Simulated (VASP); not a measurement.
The system is Ni2H.

```xyz
3
Lattice="2.5156 0.0000 0.0000 -1.2578 2.1785 0.0000 0.0000 0.0000 4.1837" Properties=species:S:1:pos:R:3 pbc="T T T"
Ni    1.2578    0.7262    1.2078
Ni    0.0000    0.0000    3.2238
H     0.0000    1.4524    0.1035
```

Base run:

```yaml
Program: VASP 6.6.1
Functional: PBEsol
Potentials_or_basis: VASP PAW PBE potentials, release 64 (Ni, H)
Cutoff: 600 eV
k_mesh: 10 × 10 × 6
Occupations: gaussian, width 0.02 eV
Spin: collinear spin, ferromagnetic start
Starting_moments: "[1.59, 1.57, 0.13] μB"
Fixed_moment: 3.6 μB
```

Its results: pressure 27.3 GPa; site moments Ni +1.68, +1.67; H +0.06 μB; largest force 0.829 eV/Å.

Task: After a change of settings the same cell gave: pressure 3.9 GPa; site moments Ni +0.89, +0.87; H +0.01 μB; largest force 0.288 eV/Å. Which change was it?
A. fixed moment from 3.6 μB to 0.9 μB; moments at the start from [1.59, 1.57, 0.13] to [0.5, 0.47, 0.0]
B. fixed moment from 3.6 μB to 2.7 μB; moments at the start from [1.59, 1.57, 0.13] to [1.28, 1.26, 0.06]
C. fixed moment from 3.6 μB to 1.8 μB; moments at the start from [1.59, 1.57, 0.13] to [0.92, 0.91, 0.02]

Result: C.

Caveats: the PAW data sets were made with another functional, which shifts forces and pressure a little; the total moment is fixed, so each spin has its own Fermi level and the state may be an excited one; the stress differs along the axes, from 21 to 30 GPa (at least some runs); the cell stands under pressure (at least some runs).

Time and hardware: 4 timed runs behind this (PBEsol single point; inputs of 3 atoms) took 2.4 to 2.5 min of wall time each, on one MPI rank of Intel Xeon 8259CL. Launch command: `mpirun -np 1 vasp_std > vasp.out`. The hosts were shared with other jobs, which can slow a run.
